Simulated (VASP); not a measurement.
A run of VASP 6.6.1:

File INCAR:

```
PREC     = Accurate       # precision mode
ENCUT    = 700            # plane-wave cutoff, eV
EDIFF    = 1E-6           # SCF threshold, eV
ISMEAR   = 0              # smearing method
SIGMA    = 0.1            # smearing width, eV
LREAL    = Auto         
LASPH    = T              # aspherical terms in the spheres
NELM     = 120            # most SCF steps
ALGO     = Normal         # electronic algorithm
ISIF     = 2              # what is computed and relaxed
LWAVE    = F              # write WAVECAR
LCHARG   = F              # write CHGCAR
GGA      = PE             # functional
NBANDS   = 56             # bands
GGA_COMPAT= F
```

The input KPOINTS:

```
regular mesh
0
Gamma
  4 4 4
```

File POSCAR:

```
BaAlAgC6N6
1.0
    0.0000000000      5.1545000000      5.1545000000
    5.1545000000      0.0000000000      5.1545000000
    5.1545000000      5.1545000000      0.0000000000
Ba Al Ag C N
1 1 1 6 6
Direct
    0.7500000000      0.7500000000      0.7500000000
    0.5000000000      0.5000000000      0.5000000000
    0.0000000000      0.0000000000      0.0000000000
    0.8038607000      0.1961393000      0.1961393000
    0.1961393000      0.1961393000      0.8038607000
    0.8038607000      0.1961393000      0.8038607000
    0.1961393000      0.8038607000      0.8038607000
    0.8038607000      0.8038607000      0.1961393000
    0.1961393000      0.8038607000      0.1961393000
    0.6903676400      0.3096323600      0.3096323600
    0.3096323600      0.3096323600      0.6903676400
    0.6903676400      0.3096323600      0.6903676400
    0.3096323600      0.6903676400      0.6903676400
    0.6903676400      0.6903676400      0.3096323600
    0.3096323600      0.6903676400      0.3096323600
```

Potentials or basis: VASP PAW PBE potentials, release 64 (Ba_sv, Al, Ag_sv_GW, C, N).

Launch:

```console
$ cat potpaw_PBE.64/Ba_sv/POTCAR potpaw_PBE.64/Al/POTCAR potpaw_PBE.64/Ag_sv_GW/POTCAR potpaw_PBE.64/C/POTCAR potpaw_PBE.64/N/POTCAR > POTCAR
$ mpirun -np 1 vasp_std > vasp.out
```

Hardware: 1 thread of AMD EPYC 7R13 Processor (Zen 3), on a shared host.

Q: Estimate the wall time of this run.

A: It took 8 min on 1 thread of AMD EPYC 7R13 Processor (Zen 3), with other jobs on the host, peak memory 0.64 GiB. Counts: scf iterations 18, k points 8.
